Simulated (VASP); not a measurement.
# Li2O (Fm-3m) in VASP: a series of runs, part 2 of 2

VASP 6.6.1. Earlier steps stand in the parts before.

**5. Single point, BLYP**

INCAR

```
  PREC = Accurate
  ENCUT = 750
  EDIFF = 1E-6
  ISMEAR = -1
  SIGMA = 0.05
  LREAL = F
  LASPH = T
  NELM = 120
  ALGO = Normal
  ISIF = 2
  LWAVE = F
  LCHARG = T
  GGA = B5
  ALDAX = 1.0
  AGGAX = 1.0
  AGGAC = 1.0
  ALDAC = 0.0
  LELF = T
  LVHAR = T
  NBANDS = 13
  GGA_COMPAT = F
```

KPOINTS

```
regular mesh
0
Gamma
  6 6 6
```

POSCAR

```
Li2O
1.0
    0.0000000000      2.3268543819      2.3268543819
    2.3268543819      0.0000000000      2.3268543819
    2.3268543819      2.3268543819      0.0000000000
O Li
1 2
Direct
    0.0000000000      0.0000000000      0.0000000000
    0.2500000000      0.2500000000      0.2500000000
    0.7500000000      0.7500000000      0.7500000000
```

Potentials or basis: VASP PAW PBE potentials, release 64 (O, Li_sv).

On the command line:

```console
cat potpaw_PBE.64/O/POTCAR potpaw_PBE.64/Li_sv/POTCAR > POTCAR
mpirun -np 1 vasp_std > vasp.out
```

OUTCAR:

```text
PREC = Accurate
   ENCUT = 750
   EDIFF = 1E-6
   ISMEAR = -1
   LREAL = F
   LASPH = T
   NELM = 120
   ISIF = 2
   GGA = B5

 ion  position               nearest neighbor table
   1  0.000  0.000  0.000-   3 2.02   3 2.02   3 2.02   2 2.02   3 2.02   2 2.02   2 2.02   2 2.02

   2  0.250  0.250  0.250-   1 2.02   1 2.02   1 2.02   1 2.02   3 2.33   3 2.33   3 2.33   3 2.33
                             3 2.33   3 2.33
   3  0.750  0.750  0.750-   1 2.02   1 2.02   1 2.02   1 2.02   2 2.33   2 2.33   2 2.33   2 2.33
                             2 2.33   2 2.33

  LATTYP: Found a face centered cubic cell.
 ALAT       =     4.6537087638

  Lattice vectors:

 A1 = (   0.0000000000,   2.3268543819,   2.3268543819)
 A2 = (   2.3268543819,   0.0000000000,   2.3268543819)
 A3 = (   2.3268543819,   2.3268543819,   0.0000000000)

Analysis of symmetry for initial positions (statically):
=====================================================================
 Subroutine PRICEL returns:
 Original cell was already a primitive cell.

 Routine SETGRP: Setting up the symmetry group for a
 face centered cubic supercell.

 Subroutine GETGRP returns: Found 48 space group operations
 (whereof 48 operations were pure point group operations)
 out of a pool of 48 trial point group operations.

The static configuration has the point symmetry O_h .

Analysis of symmetry for dynamics (positions and initial velocities):
=====================================================================
 Subroutine PRICEL returns:
 Original cell was already a primitive cell.

 Routine SETGRP: Setting up the symmetry group for a
 face centered cubic supercell.

 Subroutine GETGRP returns: Found 48 space group operations
 (whereof 48 operations were pure point group operations)
 out of a pool of 48 trial point group operations.

The dynamic configuration has the point symmetry O_h .

 Subroutine INISYM returns: Found 48 space group operations
 (whereof 48 operations are pure point group operations),
 and found     1 'primitive' translations

----------------------------------------------------------------------------------------

                                     Primitive cell

  volume of cell :      25.1963

  direct lattice vectors                    reciprocal lattice vectors
     0.000000000  2.326854382  2.326854382    -0.214882377  0.214882377  0.214882377
     2.326854382  0.000000000  2.326854382     0.214882377 -0.214882377  0.214882377
     2.326854382  2.326854382  0.000000000     0.214882377  0.214882377 -0.214882377

  length of vectors
     3.290669025  3.290669025  3.290669025     0.372187194  0.372187194  0.372187194

  position of ions in fractional coordinates (direct lattice)
     0.000000000  0.000000000  0.000000000
     0.250000000  0.250000000  0.250000000
     0.750000000  0.750000000  0.750000000

  ion indices of the primitive-cell ions
   primitive index   ion index
                 1           1
                 2           2
                 3           3

----------------------------------------------------------------------------------------

 KPOINTS: regular mesh
[... 40 lines left out ...]
 -0.333333  0.500000  0.166667     12.000000
   k-points           NKPTS =     16   k-points in BZ     NKDIM =     16   number of bands    NBANDS=     13
   number of dos      NEDOS =    301   number of ions     NIONS =      3
   total plane-waves  NPLWV =  27000
   dimension x,y,z NGX =    30 NGY =   30 NGZ =   30
   dimension x,y,z NGXF=    60 NGYF=   60 NGZF=   60
   ions per type =               1   2
   NGX,Y,Z   is equivalent  to a cutoff of  15.16, 15.16, 15.16 a.u.
   NGXF,Y,Z  is equivalent  to a cutoff of  30.31, 30.31, 30.31 a.u.
 SYSTEM =  unknown system
   PREC   = accura    normal or accurate (medium, high low for compatibility)
   ISTART =      0    job   : 0-new  1-cont  2-samecut
   ICHARG =      2    charge: 1-file 2-atom 10-const
   ISPIN  =      1    spin polarized calculation?
   LNONCOLLINEAR =      F non collinear calculations
   LSORBIT =      F    spin-orbit coupling
   LASPH  =      T    aspherical Exc in radial PAW
   ENCUT  =  750.0 eV  55.12 Ry    7.42 a.u.   7.35  7.35  7.35*2*pi/ulx,y,z
   NELM   =    120;   NELMIN=  2; NELMDL= -5     # of ELM steps
   EDIFF  = 0.1E-05   stopping-criterion for ELM
   LREAL  =      F    real-space projection
   EDIFFG = 0.1E-04   stopping-criterion for IOM
   NSW    =      0    number of steps for IOM
   IBRION =     -1    ionic relax: 0-MD 1-quasi-New 2-CG
   NFREE  =      0    steps in history (QN), initial steepest desc. (CG)
   ISIF   =      2    stress and relaxation
   ISYM   =      2    0-nonsym 1-usesym 2-fastsym
   POTIM  = 0.5000    time-step for ionic-motion
   TEBEG  =    0.0;   TEEND  =   0.0 temperature during run
   PSTRESS=    0.0 pullay stress
   NELECT =      12.0000    total number of electrons
   NUPDOWN=      -1.0000    fix difference up-down
   EMIN   =  10.00;   EMAX   =-10.00  energy-range for DOS
   EFERMI =   0.00;   METHOD = LEGACY
   ISMEAR =    -1;   SIGMA  =   0.05  broadening in eV -4-tet -1-fermi 0-gaus
   EFERMI_NEDOS =   21; number of points for ismear=-14 and -15
   IALGO  =     38    algorithm
   IMIX   =      4    mixing-type and parameters
     AMIX     =   0.40;   BMIX     =  1.00
     AMIX_MAG =   1.60;   BMIX_MAG =  1.00
  volume/ion in A,a.u.               =       8.40        56.68
  Fermi-wavevector in a.u.,A,eV,Ry     =   1.278467  2.415951 22.238406  1.634477
  Thomas-Fermi vector in A             =   2.411008
   LORBIT       =      0    0 simple, 1 ext, 2 COOP (PROOUT), +10 PAW based schemes
   GGA     = B5    functional components
   LHFCALC =     F    Hartree Fock is set to
   AEXX    =    0.0000 exact exchange contribution
   IVDW    =     0    specifies the selected vdW correction
   LEPSILON=     F    determine dielectric tensor
   LRPA    =     F    only Hartree local field effects (RPA)
 non-spin polarized calculation
  energy-cutoff  :      750.00
  volume of cell :       25.20
 maximum number of plane-waves:      1211
 NGX is ok and might be reduce to    30
   NGX = 15   NGY = 15   NGZ = 15

 number of electron      11.9999997 magnetization

 Free energy of the ion-electron system (eV)
  ---------------------------------------------------
  ext. energy  EPLUGINS =         0.00000000
  ---------------------------------------------------
  free energy    TOTEN  =       -14.05275591 eV

  energy without entropy =      -14.05275591  energy(sigma->0) =      -14.05275591

 E-fermi :   2.5449     XC(G=0):  -9.2385

 val. band max:        1.5062109122   @ k =   0.0000   0.0000   0.0000
 cond. band min:       6.7723983346   @ k =   0.5000   0.5000   0.0000
 fundamental gap:      5.2661874224
 Fermi energy:         2.5449257649

 k-point     1 :       0.0000    0.0000    0.0000
  band No.  band energies     occupation
      1     -42.0910      2.00000
      2     -41.7950      2.00000
      3     -13.8025      2.00000
      4       1.5062      2.00000
      5       1.5062      2.00000
      6       1.5062      2.00000
      7       6.9550      0.00000
      8      13.3279      0.00000
      9      13.3279      0.00000
     10      13.3279      0.00000
     11      20.4338      0.00000
     12      20.4338      0.00000
     13      20.4338      0.00000
[... 226 lines left out ...]
  band No.  band energies     occupation
      1     -41.9519      2.00000
      2     -41.9036      2.00000
      3     -13.5240      2.00000
      4      -0.1275      2.00000
      5       0.0069      2.00000
      6       0.1191      2.00000
      7       8.1809      0.00000
      8      12.7627      0.00000
      9      15.1738      0.00000
     10      15.7417      0.00000
     11      18.1185      0.00000
     12      21.1863      0.00000
     13      23.3087      0.00000

------------------------ aborting loop because EDIFF is reached ----------------------------------------

  FORCE on cell =-STRESS in cart. coord.  units (eV):
  Direction    XX          YY          ZZ          XY          YZ          ZX
  --------------------------------------------------------------------------------------
  -------------------------------------------------------------------------------------
  Total       -0.1294750     -0.1294750     -0.1294750     -0.0000000      0.0000000     -0.0000000
  in kB       -8.2330131     -8.2330131     -8.2330131     -0.0000000      0.0000000     -0.0000000
  external PRESSURE =      -8.2330131 kB  Pullay stress =       0.0000000 kB

 VOLUME and BASIS-vectors are now :
 -----------------------------------------------------------------------------
  energy-cutoff  :      750.00
  volume of cell :       25.20
      direct lattice vectors                 reciprocal lattice vectors
     0.000000000  2.326854382  2.326854382    -0.214882377  0.214882377  0.214882377
     2.326854382  0.000000000  2.326854382     0.214882377 -0.214882377  0.214882377
     2.326854382  2.326854382  0.000000000     0.214882377  0.214882377 -0.214882377

 POSITION                                       TOTAL-FORCE (eV/Angst)
 -----------------------------------------------------------------------------------
      0.00000      0.00000      0.00000        -0.000000      0.000000     -0.000000
      1.16343      1.16343      1.16343         0.000000      0.000000      0.000000
      3.49028      3.49028      3.49028        -0.000000     -0.000000     -0.000000
 -----------------------------------------------------------------------------------
    total drift:                                0.000000     -0.000000      0.000000

  FREE ENERGIE OF THE ION-ELECTRON SYSTEM (eV)
  ---------------------------------------------------
  free  energy   TOTEN  =       -14.0527559058 eV

  energy  without entropy=      -14.0527559058  energy(sigma->0) =      -14.05275591
```

OSZICAR:

```text
N       E                     dE             d eps       ncg     rms          rms(c)
DAV:   1     0.615957804888E+02    0.61596E+02   -0.67577E+03   416   0.125E+03
DAV:   2    -0.976471950666E+01   -0.71360E+02   -0.66397E+02   494   0.274E+02
DAV:   3    -0.159853271016E+02   -0.62206E+01   -0.61626E+01   759   0.583E+01
DAV:   4    -0.161149931192E+02   -0.12967E+00   -0.12964E+00   489   0.867E+00
DAV:   5    -0.161174602547E+02   -0.24671E-02   -0.24671E-02   616   0.891E-01    0.811E+00
DAV:   6    -0.140978814082E+02    0.20196E+01   -0.99417E+00   456   0.166E+01    0.300E+00
DAV:   7    -0.140591060679E+02    0.38775E-01   -0.24235E-01   506   0.331E+00    0.154E+00
DAV:   8    -0.140549738693E+02    0.41322E-02   -0.94361E-02   513   0.277E+00    0.491E-01
DAV:   9    -0.140523320158E+02    0.26419E-02   -0.61828E-03   521   0.670E-01    0.156E-01
DAV:  10    -0.140528237777E+02   -0.49176E-03   -0.12961E-03   476   0.292E-01    0.793E-02
DAV:  11    -0.140527535330E+02    0.70245E-04   -0.88118E-05   546   0.101E-01    0.176E-02
DAV:  12    -0.140527560050E+02   -0.24720E-05   -0.13038E-05   499   0.335E-02    0.439E-03
DAV:  13    -0.140527559058E+02    0.99225E-07   -0.31404E-06   531   0.133E-02
   1 F= -.14052756E+02 E0= -.14052756E+02  d E =-.500767E-10
```

stdout:

```text
POSCAR found type information on POSCAR O Li
 POSCAR found :  2 types and       3 ions
 scaLAPACK will be used
 -----------------------------------------------------------------------------
|                                                                             |
|                                                                             |
|     You enforced a specific xc type in the INCAR file but a different       |
|     I HOPE YOU KNOW WHAT YOU ARE DOING!                                     |
|                                                                             |
 -----------------------------------------------------------------------------

 LDA part: xc-table for (Slater(with rela. corr.)+VWN5), standard interpolation
 POSCAR, INCAR and KPOINTS ok, starting setup
 FFT: planning ... GRIDC
 FFT: planning ... GRID_SOFT
 FFT: planning ... GRID
 WAVECAR not read
 entering main loop
```

Wall time 16 s (1 thread of Intel Xeon 6975P-C, shared host); peak memory 0.16 GiB.

Results:

- Free energy: -14.0528 eV
- Pressure: -0.8 GPa
- Band gap on the k mesh: 5.27 eV, indirect (least direct gap 5.45 eV)

Caveat: the PAW data sets were made with another functional, which shifts forces and pressure a little.

**6. The runs side by side**

| level | gap on the mesh (eV) | pressure (GPa) |
| --- | --- | --- |
| PBE | 4.94 | -1.7 |
| RPBE | 5.07 | 1.6 |
| revPBE | 5.04 | 1.2 |
| BLYP | 5.27 | -0.8 |

Alike in all rows: task single point; potentials or basis VASP PAW PBE potentials, release 64 (O, Li_sv); no spin polarisation; cell as given; k mesh 6 × 6 × 6; cutoff (eV) 750; smearing fermi-dirac 0.05 eV.

On the cell as given the gap runs from 4.94 eV (PBE) to 5.27 eV (BLYP). The pressure there spans -1.7 GPa (PBE) to 1.6 GPa (RPBE); a positive pressure means that this level wants a larger cell, a negative one a smaller.

Caveats: the PAW data sets were made with another functional, which shifts forces and pressure a little (some runs).

Absolute energies hang on the potentials; compare differences alone.
